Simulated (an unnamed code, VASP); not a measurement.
# NbP2: VASP beside the unnamed code

Contents of POSCAR:

```
NbP2
1.0
    0.0000000000      3.0160596600      3.0160596600
    3.0160596600      0.0000000000      3.0160596600
    3.0160596600      3.0160596600      0.0000000000
Nb P
1 2
Direct
    0.0000000000      0.0000000000      0.0000000000
    0.2500000000      0.2500000000      0.2500000000
    0.7500000000      0.7500000000      0.7500000000
```

Contents of INCAR.step1:

```
  PREC = Accurate
  ENCUT = 600
  ISMEAR = 0
  SIGMA = 0.1
  LREAL = False
  LASPH = True
  NELM = 100
  GGA = PE
  ALGO = Normal
  EDIFF = 1E-4
  LWAVE = True
  LCHARG = False
```

Contents of INCAR.step2:

```
  PREC = Accurate
  ENCUT = 600
  EDIFF = 1E-7
  ISMEAR = 0
  SIGMA = 0.1
  LREAL = False
  LASPH = True
  NELM = 100
  ALGO = Normal
  ISIF = 3
  LWAVE = False
  LCHARG = False
  METAGGA = R2SCAN
  LMIXTAU = True
  IBRION = 2
  NSW = 100
  EDIFFG = -0.01
  ISTART = 1
```

The input KPOINTS:

```
Automatic mesh
0
Gamma
  14 14 14
```

Input for the unnamed code:

```yaml
crystal:
  lattice:
    - [0.0, 3.01605966, 3.01605966]
    - [3.01605966, 0.0, 3.01605966]
    - [3.01605966, 3.01605966, 0.0]
  atoms:
    - { symbol: Nb, position: [0.0, 0.0, 0.0] }
    - { symbol: P, position: [0.25, 0.25, 0.25] }
    - { symbol: P, position: [0.75, 0.75, 0.75] }
basis:
  ecutwfc: 500
kpoints:
  mp_grid: { grid: [14, 14, 14] }
hamiltonian:
  xc: r2scan
scf:
  occupations: { method: gaussian, width: 0.1 }
output:
  forces: true
  stress: true
  eigenvalues: true
relax:
  adjacent_minimum: "off"
  f_tol: 0.01
  max_steps: 80
  cell: { stress_tol: 0.05 }
```

Alike in both runs: task relaxation of cell and atoms; functional r2SCAN; k mesh 14 × 14 × 14; occupations gaussian, width 0.1 eV; no spin polarisation.

|  | VASP | unnamed code |
| --- | --- | --- |
| version | VASP 6.6.1 | unnamed code |
| potentials or method | VASP PAW PBE potentials, release 64 (Nb_sv, P) | scalar-relativistic, plane waves, PAW |
| plane-wave cutoff (eV) | 600 | 500 |
| valence electrons in the cell | 23 | 23 |

|  | VASP | unnamed code | unnamed code less VASP |
| --- | --- | --- | --- |
| gap on the k mesh at the Fermi level, each at its own relaxed structure (eV) | none | none | - |
| relaxed volume (Å³/atom) | 18.26 | 18.29 | +0.032 |
| relaxed length of the cell vector where the two differ most in proportion (Å) | 4.263 | 4.265 | +0.0025 |

VASP's potentials were made for PBE, not for r2SCAN. A gap of «none» marks a metal or a gap that the smearing closes.

Time and hardware:

- unnamed code: 32 s of wall time on 1 thread of an Arm Neoverse V2, started by `dft run input.yaml --threads 1 --pin off --max-ram 3072MiB --backend cpu --events-out ev --progress --plain --runs-dir out`.

Each run was timed once on a host shared with other jobs, which can slow it. The unnamed code's time covers its whole relaxation, of 2 steps. The unnamed code was a development build. These times show the scale of the cost.
